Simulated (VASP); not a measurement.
# InSe (P6_3/mmc) in VASP: single point with PBE

Aim: the single point of InSe with PBE.

Program: VASP 6.6.1. These are calculated values, not measurements. Logs are shortened: lines on timing, memory, paths and dates and some standing lists are left out, and cuts for length are marked.

## (1) The cell of the first run

It takes space group P6_3/mmc (No. 194, hexagonal). Conventional cell: a = 4.050 Å, b = 4.050 Å, c = 16.422 Å, α = 90.00°, β = 90.00°, γ = 120.00°. In (site symmetry 3m) has 3 Se at 2.66 Å and 1 In at 2.78 Å within 3.5 Å. Se (site symmetry 3m) has 3 In at 2.66 Å within 3.5 Å.

## (2) Single point, PBE (z stretched by -3 %, then relaxed in part)

INCAR reads:

```
  ALGO = Normal
  EDIFF = 1E-6
  ENCUT = 520
  GGA = PE
  ISIF = 2
  ISMEAR = -1
  LASPH = T
  LCHARG = F
  LREAL = F
  LWAVE = F
  NBANDS = 48
  NELM = 80
  PREC = Accurate
  SIGMA = 0.05
```

KPOINTS reads:

```
k-points
0
Gamma
  13 13 3
```

POSCAR reads:

```
InSe
1.0
    4.0499987506      0.0000000000      0.0000000000
   -2.0249993753      3.5074018033      0.0000000000
    0.0000000000      0.0000000000     16.4221000000
In Se
4 4
Direct
    0.3333333333      0.6666666667      0.1652947761
    0.6666666667      0.3333333333      0.6652947761
    0.3333333333      0.6666666667      0.3347052239
    0.6666666667      0.3333333333      0.8347052239
    0.3333333333      0.6666666667      0.5881468600
    0.6666666667      0.3333333333      0.0881468600
    0.3333333333      0.6666666667      0.9118531400
    0.6666666667      0.3333333333      0.4118531400
```

Potentials or basis: VASP PAW PBE potentials, release 64 (In_d, Se).

The run is started by

```bash
$ cat potpaw_PBE.64/In_d/POTCAR potpaw_PBE.64/Se/POTCAR > POTCAR
$ mpirun -np 1 vasp_std > vasp.out
```

OUTCAR:

```text
EDIFF = 1E-6
   ENCUT = 520
   GGA = PE
   ISIF = 2
   ISMEAR = -1
   LASPH = T
   LREAL = F
   NELM = 80
   PREC = Accurate

 ion  position               nearest neighbor table
   1  0.333  0.667  0.165-   6 2.66   6 2.66   6 2.66   3 2.78
   2  0.667  0.333  0.665-   5 2.66   5 2.66   5 2.66   4 2.78
   3  0.333  0.667  0.335-   8 2.66   8 2.66   8 2.66   1 2.78
   4  0.667  0.333  0.835-   7 2.66   7 2.66   7 2.66   2 2.78
   5  0.333  0.667  0.588-   2 2.66   2 2.66   2 2.66
   6  0.667  0.333  0.088-   1 2.66   1 2.66   1 2.66
   7  0.333  0.667  0.912-   4 2.66   4 2.66   4 2.66
   8  0.667  0.333  0.412-   3 2.66   3 2.66   3 2.66

  LATTYP: Found a hexagonal cell.
 ALAT       =     4.0499987506
 C/A-ratio  =     4.0548407571

  Lattice vectors:

 A1 = (   4.0499987506,   0.0000000000,   0.0000000000)
 A2 = (  -2.0249993753,   3.5074018033,   0.0000000000)
 A3 = (   0.0000000000,   0.0000000000,  16.4221000000)

Analysis of symmetry for initial positions (statically):
=====================================================================
 Subroutine PRICEL returns:
 Original cell was already a primitive cell.

 Routine SETGRP: Setting up the symmetry group for a
 hexagonal supercell.

 Subroutine GETGRP returns: Found 24 space group operations
 (whereof 12 operations were pure point group operations)
 out of a pool of 24 trial point group operations.

The static configuration has the point symmetry D_3d.
 The point group associated with its full space group is D_6h.

Analysis of symmetry for dynamics (positions and initial velocities):
=====================================================================
 Subroutine PRICEL returns:
 Original cell was already a primitive cell.

 Routine SETGRP: Setting up the symmetry group for a
 hexagonal supercell.

 Subroutine GETGRP returns: Found 24 space group operations
 (whereof 12 operations were pure point group operations)
 out of a pool of 24 trial point group operations.

The dynamic configuration has the point symmetry D_3d.
 The point group associated with its full space group is D_6h.

 Subroutine INISYM returns: Found 24 space group operations
 (whereof 12 operations are pure point group operations),
 and found     1 'primitive' translations

----------------------------------------------------------------------------------------

                                     Primitive cell

  volume of cell :     233.2755

  direct lattice vectors                    reciprocal lattice vectors
     4.049998751  0.000000000  0.000000000     0.246913656  0.142555666  0.000000000
    -2.024999375  3.507401803  0.000000000     0.000000000  0.285111332  0.000000000
     0.000000000  0.000000000 16.422100000     0.000000000  0.000000000  0.060893552

  length of vectors
     4.049998751  4.049998751 16.422100000     0.285111332  0.285111332  0.060893552

  position of ions in fractional coordinates (direct lattice)
     0.333333333  0.666666667  0.165294776
     0.666666667  0.333333333  0.665294776
     0.333333333  0.666666667  0.334705224
     0.666666667  0.333333333  0.834705224
     0.333333333  0.666666667  0.588146860
     0.666666667  0.333333333  0.088146860
     0.333333333  0.666666667  0.911853140
     0.666666667  0.333333333  0.411853140

  ion indices of the primitive-cell ions
   primitive index   ion index
                 1           1
                 2           2
                 3           3
                 4           4
                 5           5
                 6           6
                 7           7
                 8           8

----------------------------------------------------------------------------------------

 KPOINTS: k-points

Automatic generation of k-mesh.
 Grid dimensions read from file:
 generate k-points for:   13   13    3

 Generating k-lattice:

  Cartesian coordinates                     Fractional coordinates (reciprocal lattice)
     0.018993358  0.010965820  0.000000000     0.076923077  0.000000000  0.000000000
     0.000000000  0.021931641  0.000000000     0.000000000  0.076923077  0.000000000
     0.000000000  0.000000000  0.020297851     0.000000000  0.000000000  0.333333333

  Length of vectors
     0.021931641  0.021931641  0.020297851

  Shift w.r.t. Gamma in fractional coordinates (k-lattice)
     0.000000000  0.000000000  0.000000000

 Subroutine IBZKPT returns following result:
 ===========================================

 Found     42 irreducible k-points:

 Following reciprocal coordinates:
            Coordinates               Weight
  0.000000  0.000000  0.000000      1.000000
  0.076923  0.000000  0.000000      6.000000
  0.153846  0.000000  0.000000      6.000000
  0.230769  0.000000  0.000000      6.000000
  0.307692  0.000000  0.000000      6.000000
  0.384615  0.000000  0.000000      6.000000
[... 16 lines left out ...]
  0.076923  0.000000  0.333333     12.000000
  0.153846  0.000000  0.333333     12.000000
 [... further k-points ...]
   k-points           NKPTS =     42   k-points in BZ     NKDIM =     42   number of bands    NBANDS=     48
   number of dos      NEDOS =    301   number of ions     NIONS =      8
   total plane-waves  NPLWV = 113400
   dimension x,y,z NGX =    30 NGY =   30 NGZ =  126
   dimension x,y,z NGXF=    60 NGYF=   60 NGZF=  252
   ions per type =               4   4
   NGX,Y,Z   is equivalent  to a cutoff of  12.31, 12.31, 12.76 a.u.
   NGXF,Y,Z  is equivalent  to a cutoff of  24.63, 24.63, 25.51 a.u.
 SYSTEM =  unknown system
   PREC   = accura    normal or accurate (medium, high low for compatibility)
   ISTART =      0    job   : 0-new  1-cont  2-samecut
   ICHARG =      2    charge: 1-file 2-atom 10-const
   ISPIN  =      1    spin polarized calculation?
   LNONCOLLINEAR =      F non collinear calculations
   LSORBIT =      F    spin-orbit coupling
   LASPH  =      T    aspherical Exc in radial PAW
   ENCUT  =  520.0 eV  38.22 Ry    6.18 a.u.   7.53  7.53 30.53*2*pi/ulx,y,z
   NELM   =     80;   NELMIN=  2; NELMDL= -5     # of ELM steps
   EDIFF  = 0.1E-05   stopping-criterion for ELM
   LREAL  =      F    real-space projection
   EDIFFG = 0.1E-04   stopping-criterion for IOM
   NSW    =      0    number of steps for IOM
   IBRION =     -1    ionic relax: 0-MD 1-quasi-New 2-CG
   NFREE  =      0    steps in history (QN), initial steepest desc. (CG)
   ISIF   =      2    stress and relaxation
   ISYM   =      2    0-nonsym 1-usesym 2-fastsym
   POTIM  = 0.5000    time-step for ionic-motion
   TEBEG  =    0.0;   TEEND  =   0.0 temperature during run
   PSTRESS=    0.0 pullay stress
   NELECT =      76.0000    total number of electrons
   NUPDOWN=      -1.0000    fix difference up-down
   EMIN   =  10.00;   EMAX   =-10.00  energy-range for DOS
   EFERMI =   0.00;   METHOD = LEGACY
   ISMEAR =    -1;   SIGMA  =   0.05  broadening in eV -4-tet -1-fermi 0-gaus
   EFERMI_NEDOS =   21; number of points for ismear=-14 and -15
   IALGO  =     38    algorithm
   IMIX   =      4    mixing-type and parameters
     AMIX     =   0.40;   BMIX     =  1.00
     AMIX_MAG =   1.60;   BMIX_MAG =  1.00
  volume/ion in A,a.u.               =      29.16       196.78
  Fermi-wavevector in a.u.,A,eV,Ry     =   1.126479  2.128736 17.265172  1.268954
  Thomas-Fermi vector in A             =   2.263161
   LORBIT       =      0    0 simple, 1 ext, 2 COOP (PROOUT), +10 PAW based schemes
   GGA     = PE    functional components
   LHFCALC =     F    Hartree Fock is set to
   AEXX    =    0.0000 exact exchange contribution
   IVDW    =     0    specifies the selected vdW correction
   LEPSILON=     F    determine dielectric tensor
   LRPA    =     F    only Hartree local field effects (RPA)
 non-spin polarized calculation
  energy-cutoff  :      520.00
  volume of cell :      233.28
 maximum number of plane-waves:      6337
 NGX is ok and might be reduce to    30

 number of electron      76.0000023 magnetization

 Free energy of the ion-electron system (eV)
  ---------------------------------------------------
  ext. energy  EPLUGINS =         0.00000000
  ---------------------------------------------------
  free energy    TOTEN  =       -28.27670492 eV

  energy without entropy =      -28.27636767  energy(sigma->0) =      -28.27653629

 E-fermi :   4.3634     XC(G=0):  -8.9346

 val. band max:        4.2231460126   @ k =   0.0000   0.0000   0.0000
 cond. band min:       4.4192338779   @ k =   0.0000   0.0000   0.0000
 fundamental gap:      0.1960878653
 Fermi energy:         4.3634012748

 k-point     1 :       0.0000    0.0000    0.0000
  band No.  band energies     occupation
      1     -10.6732      2.00000
      2     -10.6718      2.00000
      3     -10.4790      2.00000
      4     -10.4790      2.00000
      5     -10.4784      2.00000
      6     -10.4784      2.00000
[... 40 lines left out ...]
     47       9.2033      0.00000
     48       9.4216      0.00000

 k-point     2 :       0.0769    0.0000    0.0000
  band No.  band energies     occupation
      1     -10.6727      2.00000
      2     -10.6714      2.00000
      3     -10.5011      2.00000
      4     -10.4974      2.00000
      5     -10.4783      2.00000
      6     -10.4776      2.00000
[... 40 lines left out ...]
     47       9.0766      0.00000
     48       9.2981      0.00000

 k-point     3 :       0.1538    0.0000    0.0000
  band No.  band energies     occupation
      1     -10.6737      2.00000
      2     -10.6726      2.00000
      3     -10.5528      2.00000
      4     -10.5417      2.00000
      5     -10.4799      2.00000
      6     -10.4768      2.00000
[... 1060 lines left out ...]
     47       9.2224      0.00000
     48       9.4394      0.00000

 k-point    24 :       0.1538    0.0000    0.3333
  band No.  band energies     occupation
      1     -10.6734      2.00000
      2     -10.6729      2.00000
      3     -10.5503      2.00000
      4     -10.5449      2.00000
      5     -10.4766      2.00000
      6     -10.4765      2.00000
[... 40 lines left out ...]
     47       8.6891      0.00000
     48       8.9803      0.00000

 [... further k-points ...]

------------------------ aborting loop because EDIFF is reached ----------------------------------------

  FORCE on cell =-STRESS in cart. coord.  units (eV):
  Direction    XX          YY          ZZ          XY          YZ          ZX
  --------------------------------------------------------------------------------------
  -------------------------------------------------------------------------------------
  Total        2.5450543      2.5450543      3.8714825      0.0000000      0.0000000      0.0000000
  in kB       17.4798832     17.4798832     26.5900270      0.0000000      0.0000000      0.0000000
  external PRESSURE =      20.5165978 kB  Pullay stress =       0.0000000 kB

 VOLUME and BASIS-vectors are now :
 -----------------------------------------------------------------------------
  energy-cutoff  :      520.00
  volume of cell :      233.28
      direct lattice vectors                 reciprocal lattice vectors
     4.049998751  0.000000000  0.000000000     0.246913656  0.142555666  0.000000000
    -2.024999375  3.507401803  0.000000000     0.000000000  0.285111332  0.000000000
     0.000000000  0.000000000 16.422100000     0.000000000  0.000000000  0.060893552

 POSITION                                       TOTAL-FORCE (eV/Angst)
 -----------------------------------------------------------------------------------
     -0.00000      2.33827      2.71449         0.000000      0.000000      0.009032
      2.02500      1.16913     10.92554        -0.000000     -0.000000      0.009032
     -0.00000      2.33827      5.49656         0.000000      0.000000     -0.009032
      2.02500      1.16913     13.70761         0.000000      0.000000     -0.009032
     -0.00000      2.33827      9.65861        -0.000000      0.000000     -0.009369
      2.02500      1.16913      1.44756         0.000000     -0.000000     -0.009369
     -0.00000      2.33827     14.97454        -0.000000     -0.000000      0.009369
      2.02500      1.16913      6.76349        -0.000000     -0.000000      0.009369
 -----------------------------------------------------------------------------------
    total drift:                               -0.000000      0.000000      0.000000

  FREE ENERGIE OF THE ION-ELECTRON SYSTEM (eV)
  ---------------------------------------------------
  free  energy   TOTEN  =       -28.2767049151 eV

  energy  without entropy=      -28.2763676656  energy(sigma->0) =      -28.27653629
```

Wall time 11 min (1 thread of Intel Xeon 8481C, shared host); peak memory 0.56 GiB.

What came out:

| Item | Value |
| --- | --- |
| Free energy | -28.2767 eV |
| Pressure | 2.1 GPa |
| Largest force | 0.009 eV/Å |
| Band gap on the k mesh | 0.20 eV |

Forces on the atoms (eV/Å):
```
In   0.000  0.000  0.009
In   0.000  0.000  0.009
In   0.000  0.000 -0.009
In   0.000  0.000 -0.009
Se   0.000  0.000 -0.009
Se   0.000  0.000 -0.009
Se   0.000  0.000  0.009
Se   0.000  0.000  0.009
```

Levels at points of the mesh, in eV from the valence-band top:
```csv
k point,band 36,band 37,band 38,band 39,band 40,band 41
"(0.00, 0.00, 0.00)",-1.22,-1.22,0.00,0.20,1.68,1.96
```

Caveat: the cell differs from its parent crystal (z stretched by -3 %, then relaxed in part); spin-orbit coupling is left out, which moves the levels of the heavy elements; this functional lacks dispersion, which binds layers or chains, so the pressure and a relaxed spacing across them are unreliable.
